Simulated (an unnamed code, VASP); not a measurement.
**Two plane-wave programs on Pt**

POSCAR

```
Pt
1.0
   -1.5586635955      1.5586635955      1.6365967753
    1.5586635955     -1.5586635955      1.6365967753
    1.5586635955      1.5586635955     -1.6365967753
Pt
1
Direct
    0.0000000000      0.0000000000      0.0000000000
```

Contents of INCAR.step1:

```
SYSTEM = Pt
PREC = Accurate
ENCUT = 520
ISMEAR = 0
SIGMA = 0.15
LREAL = .False.
LASPH = .True.
NELM = 60
NBANDS = 11
GGA = PE
ALGO = Normal
EDIFF = 1E-4
LWAVE = .True.
LCHARG = .False.
```

INCAR.step2

```
SYSTEM = Pt
PREC = Accurate
ENCUT = 520
EDIFF = 1E-6
ISMEAR = 0
SIGMA = 0.15
LREAL = .False.
LASPH = .True.
NELM = 60
ALGO = Normal
ISIF = 2
LWAVE = .False.
LCHARG = .False.
METAGGA = R2SCAN
LMIXTAU = .True.
NBANDS = 11
ISTART = 1
```

File KPOINTS:

```
regular mesh
0
Gamma
  24 24 24
  0 0 0
```

Input for the unnamed code:

```yaml
crystal:
  lattice:
    - [-1.5586635955, 1.5586635955, 1.6365967753]
    - [1.5586635955, -1.5586635955, 1.6365967753]
    - [1.5586635955, 1.5586635955, -1.6365967753]
  atoms:
    - { symbol: Pt, position: [0.0, 0.0, 0.0] }
basis:
  ecutwfc: 500
kpoints:
  mp_grid: { grid: [24, 24, 24] }
hamiltonian:
  xc: r2scan
scf:
  occupations: { method: gaussian, width: 0.15 }
output:
  forces: true
  stress: true
  eigenvalues: true
```

Alike in both runs: task single point; functional r2SCAN; k mesh 24 × 24 × 24; occupations gaussian, width 0.15 eV; no spin polarisation.

|  | VASP | unnamed code |
| --- | --- | --- |
| version | VASP 6.6.1 | unnamed code |
| potentials or method | VASP PAW PBE potentials, release 64 (Pt) | scalar-relativistic, plane waves, PAW |
| plane-wave cutoff (eV) | 520 | 500 |
| valence electrons in the cell | 10 | 18 |

The unnamed code gave:

```
gap on the k mesh at the Fermi level (eV)                     : none
pressure (GPa)                                                : -6.6
traceless stress, the component that is largest in VASP (GPa) : 2.31
```

Question: What did VASP give for the same quantities?

Answer: gap on the k mesh at the Fermi level (eV): none; pressure (GPa): -6.1; traceless stress, the component that is largest in VASP (GPa): 2.34.

VASP's potentials were made for PBE, not for r2SCAN. A gap of «none» marks a metal or a gap that the smearing closes. VASP's potentials hold 10 valence electrons a cell and the unnamed code's 18, so a difference there can come from the potentials and not from the codes.

Neither program's run includes spin-orbit coupling.

Cost of the runs:

- unnamed code: 46 s of wall time on 1 thread of an Intel Xeon at 2.5 GHz (Skylake/Cascade Lake), started by `dft run input.yaml --threads 1 --pin off --max-ram 2560MiB --backend cpu --events-out ev --progress --plain --runs-dir out`.

Each time is that of a single run on a host shared with other jobs, which can slow it. A time includes anything else that the run computed. The unnamed code was a development build.
